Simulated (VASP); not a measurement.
# LiH: single point with LDA

The system is LiH.

```
Li H
1.0
     0.00000    2.03675    2.03675
     2.03675    0.00000    2.03675
     6.25459    6.25459   -0.14434
Li H
3 3
Direct
  0.00000 0.00000 0.00000
  0.01141 0.01141 0.32193
  0.02281 0.02281 0.64385
  0.50570 0.50570 0.16096
  0.51711 0.51711 0.48289
  0.52852 0.52852 0.80482
```

* Program: VASP 6.6.1
* Task: single point
* Functional: LDA
* Potentials or basis: VASP PAW LDA potentials, release 64 (Li_sv, H)
* Cutoff: 650 eV
* k mesh: 6 × 6 × 6
* Occupations: gaussian, width 0.1 eV
* Spin: no spin polarisation

```json
{
 "Largest force": "0.405 eV/Å",
 "Band gap on the k mesh": "2.62 eV"
}
```

Forces in eV/Å, atoms in the order of the input:
```
Li  -0.234 -0.234  0.234
Li   0.065  0.065 -0.065
Li   0.145  0.145 -0.145
H   -0.068 -0.068  0.068
H   -0.064 -0.064  0.064
H    0.155  0.155 -0.155
```

Levels at points of the mesh, in eV from the valence-band top:
| k point | band 4 | band 5 | band 6 | band 7 | band 8 | band 9 |
| --- | --- | --- | --- | --- | --- | --- |
| (0.00, 0.00, 0.00) | -5.33 | -3.81 | -3.50 | 5.93 | 6.55 | 13.55 |
| (0.50, 0.00, 0.00) | -2.56 | -1.23 | -0.83 | 4.00 | 4.39 | 4.58 |
| (0.50, 0.50, 0.00) | -2.35 | -1.93 | 0.00 | 2.62 | 4.72 | 4.95 |
| (0.00, 0.00, 0.50) | -5.04 | -4.69 | -2.74 | 4.08 | 10.64 | 11.23 |

Wall time 18 s on 1 thread of Intel Xeon 8481C, on a shared host, peak memory 0.17 GiB.
